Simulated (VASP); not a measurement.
Write the native input for VASP 6.6.1 that does the following.

- Task: single point
- Functional: PBE
- Potentials or basis: VASP PAW PBE potentials, release 64 (Rb_sv, Nb_sv, Te)
- Cutoff: 520 eV
- k mesh: 12 × 12 × 4
- Occupations: gaussian, width 0.02 eV
- Spin: no spin polarisation
- Dipole correction: no
- Further INCAR settings: ALGO = Normal; EDIFF = 1e-07; NBANDS = 25

The structure of RbNbTe2 lies in POSCAR:

```
RbNbTe2
1.0
    4.0181484755      0.0000000298      0.0000000000
   -2.0090742635      3.4798186410      0.0000000000
    0.0000000000      0.0000000000      9.4129339000
Rb Nb Te
1 1 2
Direct
    0.0000000000      0.0000000000      0.5000000000
    0.0000000000      0.0000000000      0.0000000000
    0.3333333333      0.6666666667      0.1834677604
    0.3333333333      0.6666666667      0.8165322396
```

These files were run (other wordings do the same):

INCAR

```
SYSTEM = RbNbTe2
PREC     = Accurate       ! precision mode
ENCUT    = 520            ! plane-wave cutoff, eV
EDIFF    = 1E-7           ! SCF threshold, eV
ISMEAR   = 0              ! smearing method
SIGMA    = 0.02           ! smearing width, eV
LREAL    = .FALSE.        ! projectors in reciprocal space
LASPH    = .TRUE.         ! aspherical terms in the spheres
NELM     = 80             ! most SCF steps
ALGO     = Normal         ! electronic algorithm
ISIF     = 2              ! what is computed and relaxed
LWAVE    = .FALSE.        ! write WAVECAR
LCHARG   = .FALSE.        ! write CHGCAR
GGA      = PE             ! functional
NBANDS   = 25             ! bands
```

KPOINTS

```
regular mesh
0
G
  12 12 4
  0 0 0
```

Potentials or basis: VASP PAW PBE potentials, release 64 (Rb_sv, Nb_sv, Te).

Launch:

```bash
$ cat potpaw_PBE.64/Rb_sv/POTCAR potpaw_PBE.64/Nb_sv/POTCAR potpaw_PBE.64/Te/POTCAR > POTCAR
$ mpirun -np 1 vasp_std > vasp.out
```

It gave:

| Item | Value |
| --- | --- |
| Pressure | -3.2 GPa |
| Largest force | 0.011 eV/Å |
| Band gap on the k mesh | 0.36 eV (least direct gap 0.61 eV) |

Caveat: the cell stands under tension; spin-orbit coupling is left out, which moves the levels of the heavy elements.

Run time: 3.7 min on 1 thread of Oxide Virtual Turin-like Processor, with other jobs on the host, peak memory 0.34 GiB.
